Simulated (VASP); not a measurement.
Runs of VASP 6.6.1 on Ni3Ge. The structure is that of space group Pm-3m (No. 221), or close to it. The cells are those of the table. 

```tsv
task	cell	k mesh	cutoff (eV)	smearing	gap on the mesh (eV)	pressure (GPa)
single point	a = 3.525 Å, 4 atoms	14 × 14 × 14	520	gaussian 0.1 eV	none	0.3
relaxation of cell and atoms	relaxed from a = 3.525 Å, 4 atoms	12 × 12 × 12	600	fermi-dirac 0.15 eV	none	0.0
single point	a = 3.419, b = 3.419, c = 3.588 Å, 4 atoms	14 × 14 × 14	520	gaussian 0.1 eV	none	(a)
single point	a = 3.419, b = 3.419, c = 3.635 Å, 4 atoms	14 × 14 × 14	520	gaussian 0.1 eV	none	7.6
```

Alike in all rows: level PBEsol; potentials or basis VASP PAW PBE potentials, release 64 (Ni, Ge_d); no spin polarisation.

**Question.** Fill in the values left out.

**Answer.** (a) 10.9.

Caveats: the PAW data sets were made with another functional, which shifts forces and pressure a little; the stress differs along the axes, from 5 to 14 GPa (at least some runs); the stress differs along the axes, from 0 to 11 GPa (at least some runs).

A k mesh can miss the band edges, and the runs leave out spin-orbit coupling on Ge.

A gap of «none» marks levels without a gap at the run's occupations.

Wall times with 4 atoms in the input: PBEsol single point (3 runs), 88 s to 3.1 min each on one MPI rank of Intel Xeon 6975P-C (Granite Rapids); PBEsol cell relaxation, 3.2 min on one MPI rank of Intel Xeon Platinum 8559C (Emerald Rapids). Launch command: `mpirun -np 1 vasp_std > vasp.out`. The times give a sense of scale, and aren't a controlled comparison. The hosts were shared with other jobs.
